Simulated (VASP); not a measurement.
# TiO2 (C2/c) in VASP: a series of runs

Runs on TiO2. Level: PBEsol+D3(BJ). Tasks: single point.

Program: VASP 6.6.1. These are calculated values, not measurements. Logs are shortened: lines on timing, memory, paths and dates and some standing lists are left out, and cuts for length are marked.

**1. The cell of the first run**

It takes space group C2/c (No. 15, monoclinic). The conventional cell has a = 5.412 Å, b = 5.413 Å, c = 5.472 Å, α = 90.00°, β = 118.77°, γ = 90.00°. Ti (site symmetry 2) has 6 O at 1.93 to 2.00 Å within 2.6 Å. O (site symmetry 1) has 3 Ti at 1.93 to 2.00 Å and 2 O at 2.50 Å within 2.6 Å.

**2. Single point, PBEsol+D3(BJ)**

The input, INCAR:

```
PREC = Accurate
ENCUT = 520
EDIFF = 1E-6
ISMEAR = 0
SIGMA = 0.01
LREAL = F
LASPH = T
NELM = 80
ALGO = Normal
ISIF = 2
LWAVE = F
LCHARG = F
GGA = PS
IVDW = 12
NBANDS = 33
```

The input, KPOINTS:

```
regular mesh
0
Gamma
  6 6 4
```

The input, POSCAR:

```
TiO2
1.0
    2.7060340000     -2.7066550000      0.0000000000
    2.7060340000      2.7066550000      0.0000000000
   -2.6335310000      0.0000000000      4.7966370000
Ti O
2 4
Direct
    0.1341100000      0.8658900000      0.2500000000
    0.8658900000      0.1341100000      0.7500000000
    0.3312210000      0.0887550000      0.6671490000
    0.6687790000      0.9112450000      0.3328510000
    0.9112450000      0.6687790000      0.8328510000
    0.0887550000      0.3312210000      0.1671490000
```

Potentials or basis: VASP PAW PBE potentials, release 64 (Ti_sv, O).

On the command line:

```bash
> cat potpaw_PBE.64/Ti_sv/POTCAR potpaw_PBE.64/O/POTCAR > POTCAR
> mpirun -np 1 vasp_std > vasp.out
```

OUTCAR:

```text
PREC = Accurate
   ENCUT = 520
   EDIFF = 1E-6
   ISMEAR = 0
   LREAL = F
   LASPH = T
   NELM = 80
   ISIF = 2
   GGA = PS
   IVDW = 12
 IVDW          = 12

 ion  position               nearest neighbor table
   1  0.134  0.866  0.250-   4 1.93   6 1.93   6 1.98   4 1.98   3 2.00   5 2.00
   2  0.866  0.134  0.750-   5 1.93   3 1.93   5 1.98   3 1.98   6 2.00   4 2.00
   3  0.331  0.089  0.667-   2 1.93   2 1.98   1 2.00
   4  0.669  0.911  0.333-   1 1.93   1 1.98   2 2.00
   5  0.911  0.669  0.833-   2 1.93   2 1.98   1 2.00
   6  0.089  0.331  0.167-   1 1.93   1 1.98   2 2.00

  LATTYP: Found a base centered monoclinic cell.
 ALAT       =     5.4120680000
 B/A-ratio  =     1.0002294871
 C/A-ratio  =     1.0110809974
 COS(beta)  =    -0.4812705001

  Lattice vectors:

 A1 = (   2.7060340000,  -2.7066550000,   0.0000000000)
 A2 = (   2.7060340000,   2.7066550000,   0.0000000000)
 A3 = (  -2.6335310000,   0.0000000000,   4.7966370000)

Analysis of symmetry for initial positions (statically):
=====================================================================
 Subroutine PRICEL returns:
 Original cell was already a primitive cell.

 Routine SETGRP: Setting up the symmetry group for a
 base centered monoclinic supercell.

 Subroutine GETGRP returns: Found  4 space group operations
 (whereof  2 operations were pure point group operations)
 out of a pool of  4 trial point group operations.

The static configuration has the point symmetry S_2 .
 The point group associated with its full space group is C_2h.

Analysis of symmetry for dynamics (positions and initial velocities):
=====================================================================
 Subroutine PRICEL returns:
 Original cell was already a primitive cell.

 Routine SETGRP: Setting up the symmetry group for a
 base centered monoclinic supercell.

 Subroutine GETGRP returns: Found  4 space group operations
 (whereof  2 operations were pure point group operations)
 out of a pool of  4 trial point group operations.

The dynamic configuration has the point symmetry S_2 .
 The point group associated with its full space group is C_2h.

 Subroutine INISYM returns: Found  4 space group operations
 (whereof  2 operations are pure point group operations),
 and found     1 'primitive' translations

----------------------------------------------------------------------------------------

                                     Primitive cell

  volume of cell :      70.2640

  direct lattice vectors                    reciprocal lattice vectors
     2.706034000 -2.706655000  0.000000000     0.184772253 -0.184729860  0.101446796
     2.706034000  2.706655000  0.000000000     0.184772253  0.184729860  0.101446796
    -2.633531000  0.000000000  4.796637000     0.000000000  0.000000000  0.208479399

  length of vectors
     3.827349122  3.827349122  5.472039111     0.280280858  0.280280858  0.208479399

  position of ions in fractional coordinates (direct lattice)
     0.134110000  0.865890000  0.250000000
     0.865890000  0.134110000  0.750000000
     0.331221000  0.088755000  0.667149000
     0.668779000  0.911245000  0.332851000
     0.911245000  0.668779000  0.832851000
     0.088755000  0.331221000  0.167149000

  ion indices of the primitive-cell ions
   primitive index   ion index
                 1           1
                 2           2
                 3           3
                 4           4
                 5           5
                 6           6

----------------------------------------------------------------------------------------

 KPOINTS: regular mesh

Automatic generation of k-mesh.
 Grid dimensions read from file:
 generate k-points for:    6    6    4

 Generating k-lattice:

  Cartesian coordinates                     Fractional coordinates (reciprocal lattice)
     0.030795376 -0.030788310  0.016907799     0.166666667  0.000000000  0.000000000
     0.030795376  0.030788310  0.016907799     0.000000000  0.166666667  0.000000000
     0.000000000  0.000000000  0.052119850     0.000000000  0.000000000  0.250000000

  Length of vectors
     0.046713476  0.046713476  0.052119850

  Shift w.r.t. Gamma in fractional coordinates (k-lattice)
     0.000000000  0.000000000  0.000000000

 Subroutine IBZKPT returns following result:
 ===========================================

 Found     47 irreducible k-points:

 Following reciprocal coordinates:
            Coordinates               Weight
  0.000000  0.000000  0.000000      1.000000
  0.166667  0.000000  0.000000      4.000000
  0.333333  0.000000  0.000000      4.000000
  0.500000  0.000000  0.000000      2.000000
  0.166667  0.166667  0.000000      2.000000
  0.333333  0.166667  0.000000      4.000000
[... 16 lines left out ...]
 -0.333333  0.166667  0.250000      4.000000
 -0.166667  0.166667  0.250000      4.000000
 [... further k-points ...]
   k-points           NKPTS =     47   k-points in BZ     NKDIM =     47   number of bands    NBANDS=     33
   number of dos      NEDOS =    301   number of ions     NIONS =      6
   total plane-waves  NPLWV =  32928
   dimension x,y,z NGX =    28 NGY =   28 NGZ =   42
   dimension x,y,z NGXF=    56 NGYF=   56 NGZF=   84
   ions per type =               2   4
   NGX,Y,Z   is equivalent  to a cutoff of  12.16, 12.16, 12.76 a.u.
   NGXF,Y,Z  is equivalent  to a cutoff of  24.32, 24.32, 25.52 a.u.
 SYSTEM =  unknown system
   PREC   = accura    normal or accurate (medium, high low for compatibility)
   ISTART =      0    job   : 0-new  1-cont  2-samecut
   ICHARG =      2    charge: 1-file 2-atom 10-const
   ISPIN  =      1    spin polarized calculation?
   LNONCOLLINEAR =      F non collinear calculations
   LSORBIT =      F    spin-orbit coupling
   LASPH  =      T    aspherical Exc in radial PAW
   ENCUT  =  520.0 eV  38.22 Ry    6.18 a.u.   7.12  7.12 10.17*2*pi/ulx,y,z
   NELM   =     80;   NELMIN=  2; NELMDL= -5     # of ELM steps
   EDIFF  = 0.1E-05   stopping-criterion for ELM
   LREAL  =      F    real-space projection
   EDIFFG = 0.1E-04   stopping-criterion for IOM
   NSW    =      0    number of steps for IOM
   IBRION =     -1    ionic relax: 0-MD 1-quasi-New 2-CG
   NFREE  =      0    steps in history (QN), initial steepest desc. (CG)
   ISIF   =      2    stress and relaxation
   ISYM   =      2    0-nonsym 1-usesym 2-fastsym
   POTIM  = 0.5000    time-step for ionic-motion
   TEBEG  =    0.0;   TEEND  =   0.0 temperature during run
   PSTRESS=    0.0 pullay stress
   NELECT =      48.0000    total number of electrons
   NUPDOWN=      -1.0000    fix difference up-down
   EMIN   =  10.00;   EMAX   =-10.00  energy-range for DOS
   EFERMI =   0.00;   METHOD = LEGACY
   ISMEAR =     0;   SIGMA  =   0.01  broadening in eV -4-tet -1-fermi 0-gaus
   EFERMI_NEDOS =   21; number of points for ismear=-14 and -15
   IALGO  =     38    algorithm
   IMIX   =      4    mixing-type and parameters
     AMIX     =   0.40;   BMIX     =  1.00
     AMIX_MAG =   1.60;   BMIX_MAG =  1.00
  volume/ion in A,a.u.               =      11.71        79.03
  Fermi-wavevector in a.u.,A,eV,Ry     =   1.441820  2.724644 28.284385  2.078844
  Thomas-Fermi vector in A             =   2.560409
   LORBIT       =      0    0 simple, 1 ext, 2 COOP (PROOUT), +10 PAW based schemes
   GGA     = PS    functional components
   LHFCALC =     F    Hartree Fock is set to
   AEXX    =    0.0000 exact exchange contribution
   IVDW    =    12    specifies the selected vdW correction
   LEPSILON=     F    determine dielectric tensor
   LRPA    =     F    only Hartree local field effects (RPA)
 non-spin polarized calculation
 Gauss-broadening in eV      SIGMA  =   0.01
  energy-cutoff  :      520.00
  volume of cell :       70.26
 maximum number of plane-waves:      1908
   NGX = 15   NGY = 15   NGZ = 21

 number of electron      47.9999994 magnetization

 Free energy of the ion-electron system (eV)
  ---------------------------------------------------
  ext. energy  EPLUGINS =         0.00000000
  ---------------------------------------------------
  free energy    TOTEN  =       -56.16270082 eV

  energy without entropy =      -56.16270082  energy(sigma->0) =      -56.16270082

 E-fermi :   3.0449     XC(G=0): -10.8611

 val. band max:        2.9865500377   @ k =   0.5000   0.5000   0.0000
 cond. band min:       4.9956031669   @ k =   0.0000   0.0000   0.0000
 fundamental gap:      2.0090531292
 Fermi energy:         3.0448721616

 k-point     1 :       0.0000    0.0000    0.0000
  band No.  band energies     occupation
      1     -53.2520      2.00000
      2     -53.1975      2.00000
      3     -29.7943      2.00000
      4     -29.5734      2.00000
      5     -29.5729      2.00000
      6     -29.5104      2.00000
[... 25 lines left out ...]
     32       8.0851      0.00000
     33       8.0887      0.00000

 k-point     2 :       0.1667    0.0000    0.0000
  band No.  band energies     occupation
      1     -53.2486      2.00000
      2     -53.1999      2.00000
      3     -29.7852      2.00000
      4     -29.6029      2.00000
      5     -29.5758      2.00000
      6     -29.5203      2.00000
[... 25 lines left out ...]
     32       8.3431      0.00000
     33       8.6859      0.00000

 k-point     3 :       0.3333    0.0000    0.0000
  band No.  band energies     occupation
      1     -53.2405      2.00000
      2     -53.2061      2.00000
      3     -29.7655      2.00000
      4     -29.6606      2.00000
      5     -29.5804      2.00000
      6     -29.5382      2.00000
[... 25 lines left out ...]
     32       8.6849      0.00000
     33       9.2136      0.00000

 k-point     4 :       0.5000    0.0000    0.0000
  band No.  band energies     occupation
      1     -53.2349      2.00000
      2     -53.2107      2.00000
      3     -29.7519      2.00000
      4     -29.6931      2.00000
      5     -29.5825      2.00000
      6     -29.5425      2.00000
[... 673 lines left out ...]
     32       9.2913      0.00000
     33       9.5459      0.00000

 k-point    23 :      -0.3333    0.1667    0.2500
  band No.  band energies     occupation
      1     -53.2397      2.00000
      2     -53.2059      2.00000
      3     -29.7792      2.00000
      4     -29.6684      2.00000
      5     -29.5968      2.00000
      6     -29.5477      2.00000
[... 25 lines left out ...]
     32       9.2932      0.00000
     33       9.4251      0.00000

 k-point    24 :      -0.1667    0.1667    0.2500
  band No.  band energies     occupation
      1     -53.2405      2.00000
      2     -53.2071      2.00000
      3     -29.7501      2.00000
      4     -29.6315      2.00000
      5     -29.5964      2.00000
      6     -29.5271      2.00000
[... 25 lines left out ...]
     32       8.8445      0.00000
     33       9.0792      0.00000

 [... further k-points ...]

------------------------ aborting loop because EDIFF is reached ----------------------------------------

 Edisp (eV)   -1.14020

 E8    (eV) :    -0.7158

  FORCE on cell =-STRESS in cart. coord.  units (eV):
  Direction    XX          YY          ZZ          XY          YZ          ZX
  --------------------------------------------------------------------------------------
  -------------------------------------------------------------------------------------
  Total      -4.19075    -4.20611    -4.09314     0.00000     0.00000    -0.15291
  in kB     -95.55845   -95.90876   -93.33274     0.00000     0.00000    -3.48675
  external pressure =      -94.93 kB  Pullay stress =        0.00 kB

 VOLUME and BASIS-vectors are now :
 -----------------------------------------------------------------------------
  energy-cutoff  :      520.00
  volume of cell :       70.26
      direct lattice vectors                 reciprocal lattice vectors
     2.706034000 -2.706655000  0.000000000     0.184772253 -0.184729860  0.101446796
     2.706034000  2.706655000  0.000000000     0.184772253  0.184729860  0.101446796
    -2.633531000  0.000000000  4.796637000     0.000000000  0.000000000  0.208479399

 POSITION                                       TOTAL-FORCE (eV/Angst)
 -----------------------------------------------------------------------------------
      2.04765      1.98068      1.19916         0.000000      0.061624      0.000000
      0.73089     -1.98068      3.59748         0.000000     -0.061624     -0.000000
     -0.62049     -0.65627      3.20007         0.007892     -0.036703     -0.213755
      3.39903      0.65627      1.59657        -0.007892      0.036703      0.213755
      2.08226     -0.65627      3.99488        -0.007892     -0.036703      0.213755
      0.69628      0.65627      0.80175         0.007892      0.036703     -0.213755
 -----------------------------------------------------------------------------------
    total drift:                               -0.000000      0.000000     -0.000000

  FREE ENERGIE OF THE ION-ELECTRON SYSTEM (eV)
  ---------------------------------------------------
  free  energy   TOTEN  =       -57.3028996528 eV

  energy  without entropy=      -57.3028996528  energy(sigma->0) =      -57.30289965
```

Wall time 2.4 min (1 thread of AMD EPYC 7R43 (Zen 3), shared host); peak memory 0.19 GiB.

What came out:

| Property | Result |
| --- | --- |
| Free energy | -57.3029 eV |
| Pressure | -9.5 GPa |
| Largest force | 0.217 eV/Å |
| Band gap on the k mesh | 2.01 eV (least direct gap 2.34 eV) |
| Dispersion energy per atom | -0.190 eV |

Forces on the atoms (eV/Å):
```
Ti   0.000  0.062  0.000
Ti   0.000 -0.062  0.000
O    0.008 -0.037 -0.214
O   -0.008  0.037  0.214
O   -0.008 -0.037  0.214
O    0.008  0.037 -0.214
```

Caveat: three body term missing; the cell stands under tension; the PAW data sets were made with another functional, which shifts forces and pressure a little. A k mesh can miss the band edges.

[end of part 1 of 2]
